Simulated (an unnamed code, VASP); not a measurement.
AgI in VASP and in the unnamed code

INCAR

```
PREC     = Accurate       # precision mode
ENCUT    = 500            # plane-wave cutoff, eV
EDIFF    = 1E-7           # SCF threshold, eV
ISMEAR   = 0              # smearing method
SIGMA    = 0.02           # smearing width, eV
LREAL    = F              # projectors in reciprocal space
LASPH    = T              # aspherical terms in the spheres
NELM     = 120            # most SCF steps
ALGO     = Normal         # electronic algorithm
ISIF     = 3              # what is computed and relaxed
LWAVE    = F              # write WAVECAR
LCHARG   = F              # write CHGCAR
IBRION   = 2              # ionic algorithm
NSW      = 70             # ionic steps
EDIFFG   = -0.005         # ionic threshold
GGA_COMPAT= F            
NELMIN   = 4
```

KPOINTS

```
regular mesh
0
Gamma
  8 8 8
```

POSCAR

```
AgI
1.0
    0.0000000000      3.3155353130      3.3155353130
    3.3155353130      0.0000000000      3.3155353130
    3.3155353130      3.3155353130      0.0000000000
Ag I
1 1
Direct
    0.0000000000      0.0000000000      0.0000000000
    0.2500000000      0.2500000000      0.2500000000
```

Input for the unnamed code:

```yaml
crystal:
  lattice:
    - [0.0, 3.315535313, 3.315535313]
    - [3.315535313, 0.0, 3.315535313]
    - [3.315535313, 3.315535313, 0.0]
  atoms:
    - { symbol: Ag, position: [0.0, 0.0, 0.0] }
    - { symbol: I, position: [0.25, 0.25, 0.25] }
basis:
  ecutwfc: 420
kpoints:
  mp_grid: { grid: [8, 8, 8] }
hamiltonian:
  xc: lda
scf:
  occupations: { method: gaussian, width: 0.02 }
output:
  forces: true
  stress: true
  eigenvalues: true
  write_density: true
  write_potential: true
  elf: true
  volumetric_format: npy
relax:
  adjacent_minimum: "off"
  f_tol: 0.005
  max_steps: 50
  cell: { stress_tol: 0.05 }
```

Alike in both runs: task relaxation of cell and atoms; functional LDA; k mesh 8 × 8 × 8; occupations gaussian, width 0.02 eV; no spin polarisation.

```csv
,VASP,unnamed code
version,VASP 6.6.1,unnamed code
potentials or method,"VASP PAW LDA potentials, release 64 (Ag, I)","scalar-relativistic, plane waves, PAW"
plane-wave cutoff (eV),500,420
valence electrons in the cell,18,36
```

```csv
,VASP,unnamed code,unnamed code less VASP
"gap on the k mesh at the Fermi level, each at its own relaxed structure (eV)",1.09,1.06,-0.035
relaxed volume (Å³/atom),31.97,31.98,+0.008
relaxed length of the cell vector where the two differ most in proportion (Å),4.489,4.489,+0.0004
```

LDA's correlation is that of Perdew and Zunger in VASP and of Perdew and Wang (1992) in the unnamed code. VASP's potentials hold 18 valence electrons a cell and the unnamed code's 36, so a difference there can come from the potentials and not from the codes.

Neither program's run includes spin-orbit coupling.

How long it took:

- unnamed code: 33 s of wall time on 1 thread of an Arm Neoverse V1, started by `dft run input.yaml --threads 1 --pin off --max-ram 2560MiB --backend cpu --events-out ev --progress --plain --runs-dir out`.

Each time is that of a single run on a shared host, so it is rough. The unnamed code's time covers its whole relaxation, of 5 steps. The unnamed code was a development build. These times show the scale of the cost.
